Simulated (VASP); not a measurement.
Te3WCl2: relaxation of cell and atoms with PBE

Crystal: Te3WCl2.

```
Te W Cl
1.0
     5.10010    0.00000    0.00000
     0.00000    5.10010    0.00000
     0.00000    0.00000    7.64064
Te W Cl
3 1 2
Direct
  0.50000 0.00000 0.50000
  0.00000 0.50000 0.50000
  0.50000 0.50000 0.50000
  0.00000 0.00000 0.50000
  0.00000 0.00000 0.73524
  0.00000 0.00000 0.26476
```

The cell was generated, and may not be a known phase.

* Program: VASP 6.6.1
* Task: relaxation of cell and atoms
* Functional: PBE
* Potentials or basis: VASP PAW PBE potentials, release 64 (Te, W_sv, Cl)
* Cutoff: 600 eV
* k mesh: 4 × 4 × 2
* Occupations: gaussian, width 0.1 eV
* Spin: no spin polarisation
* Dipole correction: no
* Further INCAR settings: ALGO = Normal; EDIFF = 1e-06; IBRION = 2; EDIFFG = -0.04; NSW = 90; ISIF = 3

* Relaxed volume: 46.67 Å³/atom
* Relaxed cell: a = 5.794 Å, b = 5.794 Å, c = 8.340 Å, α = 90.00°, β = 90.00°, γ = 90.00°
* Space group after relaxing (to 0.1 Å): P4/mmm (No. 123)
* Energy gained by relaxing: 2337.9 meV/atom
* Ionic steps: 25
* Pressure after relaxing: 0.0 GPa
* Largest force after relaxing: 0.021 eV/Å
* Band gap on the k mesh: zero (bands 23 and 24 overlap by 0.77 eV)

Forces in eV/Å, atoms in the order of the input:
```
Te   0.000  0.000  0.000
Te   0.000  0.000  0.000
Te   0.000  0.000  0.000
W    0.000  0.000  0.000
Cl   0.000  0.000  0.021
Cl   0.000  0.000 -0.021
```

Stress tensor (GPa, compression positive):
```
0.00 0.00 0.00
0.00 0.00 0.00
0.00 0.00 0.13
```

Step by step:
```
step  energy change (eV)  largest force (eV/Å)  pressure (GPa)  volume (Å³)
   1              0.0000               25.5966           49.69       198.74
   2             -2.1587                1.8871           -3.53       652.25
   3             -2.8809                1.7526           -3.57       601.27
   4             -3.4819                1.3365           -3.71       560.73
   5             -8.8229                1.8213           -4.19       350.32
   6            -11.9058                2.6271            0.50       267.76
   7            -12.1182                1.3382            8.51       231.63
   8            -12.2427                2.2063            4.14       247.22
   9            -12.2532                2.0772            4.91       244.01
  10            -13.5010                1.9188           -3.69       291.40
  11            -13.6092                2.0017           -2.55       277.68
  12            -13.9475                0.4901            0.77       260.33
  13            -13.9785                0.2502           -0.15       263.87
  14            -13.9785                0.1967           -0.09       263.59
  15            -13.9867                0.1771            0.14       262.80
  16            -13.9897                0.1576            0.37       262.01
  17            -13.9962                0.2013            0.23       263.89
  18            -14.0073                0.3325           -0.17       269.55
  19            -14.0084                0.3839           -0.31       271.71
  20            -14.0123                0.3266           -0.26       272.38
  21            -14.0206                0.1489           -0.13       274.39
  22            -14.0219                0.2313            0.18       278.43
  23            -14.0239                0.0665            0.04       276.69
  24            -14.0250                0.0537            0.04       277.52
  25            -14.0274                0.0210            0.04       280.01
```

Final structure:
```xyz
6
Lattice="5.7942 0.0000 0.0000 0.0000 5.7942 0.0000 0.0000 0.0000 8.3404" Properties=species:S:1:pos:R:3 pbc="T T T"
Te    2.8971    0.0000    4.1702
Te    0.0000    2.8971    4.1702
Te    2.8971    2.8971    4.1702
W     0.0000    0.0000    4.1702
Cl    0.0000    0.0000    6.4575
Cl    0.0000    0.0000    1.8830
```

Levels at points of the mesh, in eV from the Fermi level:
| k point | band 21 | band 22 | band 23 | band 24 | band 25 | band 26 |
| --- | --- | --- | --- | --- | --- | --- |
| (0.00, 0.00, 0.00) | -1.10 | -1.05 | 0.01 | 0.23 | 0.25 | 0.25 |
| (0.50, 0.00, 0.00) | -1.01 | -0.76 | -0.30 | -0.17 | 0.26 | 0.61 |
| (0.50, 0.50, 0.00) | -1.05 | -1.05 | -0.72 | -0.72 | 0.64 | 0.64 |
| (0.00, 0.00, 0.50) | -1.10 | -1.05 | 0.01 | 0.18 | 0.18 | 0.25 |
| (0.50, 0.00, 0.50) | -1.01 | -0.76 | -0.30 | -0.22 | 0.18 | 0.61 |
| (0.50, 0.50, 0.50) | -1.08 | -1.08 | -0.72 | -0.72 | 0.57 | 0.57 |

Run time: 25 min on 1 thread of Intel(R) Xeon(R) 6975P-C (Granite Rapids), with other jobs on the host, peak memory 0.38 GiB.

Caveat: the k points lie up to 0.38 Å⁻¹ apart in the final cell, too coarse for converged energies and pressures of a metal; the volume moved by over 15 % at a fixed basis, so the end points are rough; spin-orbit coupling is left out, which moves the levels of the heavy elements; this functional lacks dispersion, which binds layers or chains, so the pressure and a relaxed spacing across them are unreliable.
